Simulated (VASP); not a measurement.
# LaAgS2 (P1) in VASP: a series of runs, part 2 of 2

VASP 6.6.1.

## (3) Single point, r2SCAN

POSCAR reads:

```
LaAgS2
1.0
    2.1289050000      1.2291240000      5.9260960000
   -2.1289050000      1.2291240000      5.9260960000
    0.0000000000     -2.4582480000      5.9260960000
Ag La S
1 1 2
Direct
    1.0117592206     -0.0089312282     -0.0027772001
    0.4947384126      0.5019980132      0.5020175599
    0.2439208742      0.2632481810      0.2506202213
    0.7345419099      0.7495637169      0.7582794105
```

INCAR.step1 reads:

```
PREC = Accurate
ENCUT = 520
ISMEAR = -1
SIGMA = 0.039
LREAL = F
LASPH = T
NELM = 80
NBANDS = 25
GGA = PE
ALGO = Normal
EDIFF = 1E-4
LWAVE = T
LCHARG = F
```

INCAR.step2 reads:

```
PREC = Accurate
ENCUT = 520
EDIFF = 1E-6
ISMEAR = -1
SIGMA = 0.039
LREAL = F
LASPH = T
NELM = 80
ALGO = Normal
ISIF = 2
LWAVE = F
LCHARG = F
METAGGA = R2SCAN
LMIXTAU = T
NBANDS = 25
ISTART = 1
```

KPOINTS reads:

```
regular mesh
0
Gamma
  4 4 4
```

Potentials or basis: VASP PAW PBE potentials, release 64 (Ag, La, S).

The run is started by

```console
$ cat potpaw_PBE.64/Ag/POTCAR potpaw_PBE.64/La/POTCAR potpaw_PBE.64/S/POTCAR > POTCAR
$ cp INCAR.step1 INCAR
$ mpirun -np 1 vasp_std > vasp.out
$ cp INCAR.step2 INCAR
$ mpirun -np 1 vasp_std > vasp.out
```

OUTCAR:

```text
PREC = Accurate
   ENCUT = 520
   EDIFF = 1E-6
   ISMEAR = -1
   LREAL = F
   LASPH = T
   NELM = 80
   ISIF = 2
   METAGGA = R2SCAN
   ISTART = 1

 ion  position               nearest neighbor table
   1  0.012  0.991  0.997-   4 2.77   3 2.78   3 2.85   4 2.88   4 2.89   3 2.91
   2  0.495  0.502  0.502-   4 2.86   3 2.88   3 2.89   4 2.89   4 2.92   3 2.92
   3  0.244  0.263  0.251-   1 2.78   1 2.85   2 2.88   2 2.89   1 2.91   2 2.92
   4  0.735  0.750  0.758-   1 2.77   2 2.86   1 2.88   2 2.89   1 2.89   2 2.92

  LATTYP: Found a trigonal (rhomboedric) cell.
 ALAT       =     6.4157303643
 COS(alpha) =     0.7797832169

  Lattice vectors:

 A1 = (   2.1289050000,   1.2291240000,   5.9260960000)
 A2 = (  -2.1289050000,   1.2291240000,   5.9260960000)
 A3 = (   0.0000000000,  -2.4582480000,   5.9260960000)

Analysis of symmetry for initial positions (statically):
=====================================================================
 Subroutine PRICEL returns:
 Original cell was already a primitive cell.

 Routine SETGRP: Setting up the symmetry group for a
 trigonal (rhombohedral) supercell.
[... 164 lines left out ...]
  ext. energy  EPLUGINS =         0.00000000
  ---------------------------------------------------
  free energy    TOTEN  =       -73.32907007 eV

  energy without entropy =      -73.32907007  energy(sigma->0) =      -73.32907007

 E-fermi :   6.5743     XC(G=0): -10.5633

 val. band max:        5.6533173653   @ k =  -0.2500   0.5000   0.2500
 cond. band min:       8.1740536876   @ k =   0.5000   0.5000  -0.0000
 fundamental gap:      2.5207363223
 Fermi energy:         6.5743134897

 k-point     1 :       0.0000    0.0000    0.0000
  band No.  band energies     occupation
      1     -27.1126      2.00000
      2     -10.7913      2.00000
      3     -10.2630      2.00000
      4     -10.2588      2.00000
      5      -6.8733      2.00000
      6      -5.4834      2.00000
[... 661 lines left out ...]
     24       9.5131      0.00000
     25       9.6008      0.00000

 [... further k-points ...]
[... 5 lines left out ...]
  --------------------------------------------------------------------------------------
  -------------------------------------------------------------------------------------
  Total       -0.2232616      0.1177346     -0.0749438      0.0390386     -0.2472653      0.0566037
  in kB       -3.8446142      2.0274151     -1.2905493      0.6722527     -4.2579619      0.9747280
  external PRESSURE =      -1.0359161 kB  Pullay stress =       0.0000000 kB

 VOLUME and BASIS-vectors are now :
 -----------------------------------------------------------------------------
  energy-cutoff  :      520.00
  volume of cell :       93.04
      direct lattice vectors                 reciprocal lattice vectors
     2.128905000  1.229124000  5.926096000     0.234862523  0.135597927  0.056248386
    -2.128905000  1.229124000  5.926096000    -0.234862523  0.135597927  0.056248386
     0.000000000 -2.458248000  5.926096000     0.000000000 -0.271195854  0.056248386

 POSITION                                       TOTAL-FORCE (eV/Angst)
 -----------------------------------------------------------------------------------
     -2.08486     -1.21882     11.85249        -0.024585     -0.001963     -0.011824
     -0.01546     -0.00897      8.88176        -0.072280     -0.033173      0.050517
     -0.04115      0.00729      4.49073         0.063097     -0.090481     -0.114616
     -0.03198     -0.03989     13.28859         0.033768      0.125617      0.075922
 -----------------------------------------------------------------------------------
    total drift:                                0.000961      0.000611      0.000943

  FREE ENERGIE OF THE ION-ELECTRON SYSTEM (eV)
  ---------------------------------------------------
  free  energy   TOTEN  =       -73.3290700661 eV

  energy  without entropy=      -73.3290700661  energy(sigma->0) =      -73.32907007
```

Wall time 5.4 min (1 thread of Intel Xeon 6975P-C (Granite Rapids), shared host); peak memory 0.42 GiB.

What came out:

```
Free energy            : -73.3291 eV
Pressure               : -0.1 GPa
Largest force          : 0.159 eV/Å
Band gap on the k mesh : 2.52 eV (least direct gap 2.59 eV)
```

Forces on the atoms (eV/Å):
```
Ag  -0.025 -0.002 -0.012
La  -0.072 -0.033  0.051
S    0.063 -0.090 -0.115
S    0.034  0.126  0.076
```

Stress tensor (GPa, compression positive):
```
-0.38  0.07  0.10
 0.07  0.20 -0.43
 0.10 -0.43 -0.13
```

Levels at points of the mesh, in eV from the valence-band top:
| k point | band 13 | band 14 | band 15 | band 16 | band 17 | band 18 | band 19 | band 20 | band 21 | band 22 |
| --- | --- | --- | --- | --- | --- | --- | --- | --- | --- | --- |
| (0.00, 0.00, 0.00) | -1.34 | -1.30 | -1.16 | -1.11 | -0.59 | 2.93 | 3.31 | 3.41 | 3.45 | 3.64 |
| (0.50, 0.00, 0.00) | -2.63 | -2.59 | -2.21 | -0.27 | -0.15 | 2.89 | 3.34 | 3.52 | 3.58 | 3.71 |
| (0.00, 0.50, 0.00) | -2.64 | -2.59 | -2.21 | -0.27 | -0.16 | 2.91 | 3.35 | 3.52 | 3.58 | 3.71 |
| (0.00, 0.00, 0.50) | -2.63 | -2.57 | -2.19 | -0.30 | -0.14 | 2.85 | 3.30 | 3.53 | 3.59 | 3.71 |
| (0.50, 0.50, 0.00) | -2.44 | -1.83 | -1.23 | -0.88 | -0.51 | 2.52 | 3.34 | 3.49 | 3.57 | 3.69 |
| (0.50, 0.00, 0.50) | -2.45 | -1.82 | -1.24 | -0.96 | -0.49 | 2.56 | 3.36 | 3.48 | 3.58 | 3.69 |
| (0.00, 0.50, 0.50) | -2.43 | -1.84 | -1.23 | -0.95 | -0.49 | 2.56 | 3.35 | 3.48 | 3.58 | 3.69 |
| (0.50, 0.50, 0.50) | -2.45 | -2.26 | -2.13 | -0.15 | -0.11 | 3.05 | 3.16 | 3.21 | 3.41 | 3.69 |

Caveat: the k points lie up to 0.44 Å⁻¹ apart; the atoms stand as in a frame of molecular dynamics; the PAW data sets were made with another functional, which shifts forces and pressure a little; spin-orbit coupling is left out, which moves the levels of the heavy elements.
